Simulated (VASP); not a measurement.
Wanted: the native input for a VASP 6.6.1 run.

| Item | Value |
| --- | --- |
| Task | single point |
| Functional | r2SCAN |
| Potentials or basis | VASP PAW PBE potentials, release 64 (Sc_sv, La, As) |
| Cutoff | 520 eV |
| k mesh | 4 × 4 × 4 |
| Occupations | fermi-dirac, width 0.146 eV |
| Spin | no spin polarisation |
| Dipole correction | no |
| Further INCAR settings | ALGO = Normal; EDIFF = 1e-06; NBANDS = 24 |

LaScAs2:

```
Sc La As
1.0
     2.06802    1.19397    6.70073
    -2.06802    1.19397    6.70073
     0.00000   -2.38795    6.70073
Sc La As
1 1 2
Direct
  0.01473 0.94115 0.05652
  0.49364 0.51382 0.46886
  0.28997 0.25289 0.28357
  0.73497 0.73925 0.73768
```

The input as run:

POSCAR

```
LaScAs2
1.0
    2.0680240000      1.1939740000      6.7007320000
   -2.0680240000      1.1939740000      6.7007320000
    0.0000000000     -2.3879490000      6.7007320000
Sc La As
1 1 2
Direct
    1.0147299724     -0.0588537964      0.0565172461
    0.4936432463      0.5138166098      0.4688600444
    0.2899747293      0.2528944052      0.2835720662
    0.7349678323      0.7392545330      0.7376774690
```

INCAR.step1

```
PREC = Accurate
ENCUT = 520
ISMEAR = -1
SIGMA = 0.146
LREAL = F
LASPH = T
NELM = 80
NBANDS = 24
GGA = PE
ALGO = Normal
EDIFF = 1E-4
LWAVE = T
LCHARG = F
```

INCAR.step2

```
PREC = Accurate
ENCUT = 520
EDIFF = 1E-6
ISMEAR = -1
SIGMA = 0.146
LREAL = F
LASPH = T
NELM = 80
ALGO = Normal
ISIF = 2
LWAVE = F
LCHARG = F
METAGGA = R2SCAN
LMIXTAU = T
NBANDS = 24
ISTART = 1
```

KPOINTS

```
regular mesh
0
Gamma
  4 4 4
```

Potentials or basis: VASP PAW PBE potentials, release 64 (Sc_sv, La, As).

Launch:

```bash
$ cat potpaw_PBE.64/Sc_sv/POTCAR potpaw_PBE.64/La/POTCAR potpaw_PBE.64/As/POTCAR > POTCAR
$ cp INCAR.step1 INCAR
$ mpirun -np 1 vasp_std > vasp.out
$ cp INCAR.step2 INCAR
$ mpirun -np 1 vasp_std > vasp.out
```

Results of the run:

```
Pressure               : 2.7 GPa
Largest force          : 2.036 eV/Å
Band gap on the k mesh : zero (bands 16 and 17 overlap by 0.10 eV)
```

Caveat: the k points lie up to 0.45 Å⁻¹ apart; the atoms stand as in a frame of molecular dynamics; semilocal functionals underestimate gaps, and a narrow one can read as zero; the PAW data sets were made with another functional, which shifts forces and pressure a little; spin-orbit coupling is left out, which moves the levels of the heavy elements.

Run time: 13 min on 1 thread of Intel(R) Xeon(R) 6975P-C (Granite Rapids) (shared host), peak memory 0.53 GiB.
